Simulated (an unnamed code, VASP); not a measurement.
## Two plane-wave programs on LiNbO3

```
Li Nb O
1.0
     2.67245    1.54294    4.67510
    -2.67245    1.54294    4.67510
     0.00000   -3.08588    4.67510
Li Nb O
2 2 6
Direct
  0.25000 0.25000 0.25000
  0.75000 0.75000 0.75000
  0.00000 0.00000 0.00000
  0.50000 0.50000 0.50000
  0.13034 0.36966 0.75000
  0.75000 0.13034 0.36966
  0.36966 0.75000 0.13034
  0.86966 0.63034 0.25000
  0.25000 0.86966 0.63034
  0.63034 0.25000 0.86966
```

Alike in both runs: task single point; functional PBE; k mesh 6 × 6 × 6; occupations gaussian, width 0.05 eV; no spin polarisation.

|  | VASP | unnamed code |
| --- | --- | --- |
| version | VASP 6.6.1 | unnamed code |
| potentials or method | VASP PAW PBE potentials, release 64 (Li_sv, Nb_sv, O) | scalar-relativistic, plane waves, PAW |
| plane-wave cutoff (eV) | 520 | 520 |
| valence electrons in the cell | 68 | 68 |

The unnamed code gave:

* gap on the k mesh at the Fermi level (eV): 2.30
* least direct gap on the mesh (eV): 2.41
* rms of the force components (eV/Å): 0.191

Estimate VASP's values.

gap on the k mesh at the Fermi level (eV): 2.29; least direct gap on the mesh (eV): 2.40; rms of the force components (eV/Å): 0.197.

Atom by atom the forces differ by 0.006 eV/Å (rms over components).

Noted on VASP's run: the cutoff is under 1.25 times that of the potentials, so the pressure is a little rough.

How long it took:

|  | VASP | unnamed code |
| --- | --- | --- |
| wall time | not given | 13 s |
| run on | 1 core | 2 threads |
| processor | Intel Xeon 6975P-C (Granite Rapids) | Arm Neoverse N1 |
| launch command | `mpirun -np 1 vasp_std > vasp.out` | `dft run input.yaml --threads 2 --pin off --max-ram 4096MiB --backend cpu --events-out ev --progress --plain --runs-dir out` |

Each time is that of a single run on a host shared with other jobs, which can slow it. A time includes anything else that the run computed. The unnamed code was a development build. These times show the scale of the cost.
